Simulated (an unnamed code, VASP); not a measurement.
## One calculation of Si2W, two programs

```
CELL_PARAMETERS angstrom
-1.60565 1.60565 3.90231
1.60565 -1.60565 3.90231
1.60565 1.60565 -3.90231
ATOMIC_POSITIONS crystal
Si 0.33482 0.33482 0.00000
Si 0.66518 0.66518 0.00000
W 0.00000 0.00000 0.00000
```

Alike in both runs: functional r2SCAN; k mesh 18 × 18 × 18; occupations gaussian, width 0.1 eV; no spin polarisation.

The unnamed code relaxed the structure, and its values are those at the end. VASP's run is a single point on that final structure, the one shown.

|  | VASP | unnamed code |
| --- | --- | --- |
| version | VASP 6.6.1 | unnamed code |
| potentials or method | VASP PAW PBE potentials, release 64 (Si, W_sv) | scalar-relativistic, plane waves, PAW |
| plane-wave cutoff (eV) | 520 | 500 |
| valence electrons in the cell | 22 | 22 |

|  | VASP | unnamed code | unnamed code less VASP |
| --- | --- | --- | --- |
| gap on the k mesh at the Fermi level (eV) | none | none | - |
| pressure (GPa) | 0.3 | 0.0 | -0.26 |
| rms of the force components (eV/Å) | 0.004 | 0.000 | -0.0040 |

VASP's potentials were made for PBE, not for r2SCAN. A gap of «none» marks a metal or a gap that the smearing closes.

Neither program's run includes spin-orbit coupling.

Time and hardware:

|  | unnamed code | VASP |
| --- | --- | --- |
| wall time | 5.4 min | not given |
| run on | 1 thread | 1 core |
| processor | Intel Xeon Platinum 8259CL (Skylake/Cascade Lake) | Intel Xeon Platinum 8375C (Ice Lake) |
| launch command | `dft run input.yaml --threads 1 --pin off --max-ram 2560MiB --backend cpu --events-out ev --progress --plain --runs-dir out` | `mpirun -np 1 vasp_std > vasp.out` |

Each run was timed once on a shared host, so it is rough. The unnamed code's time covers its whole relaxation, of 6 steps. The unnamed code was a development build. These times show the scale of the cost.
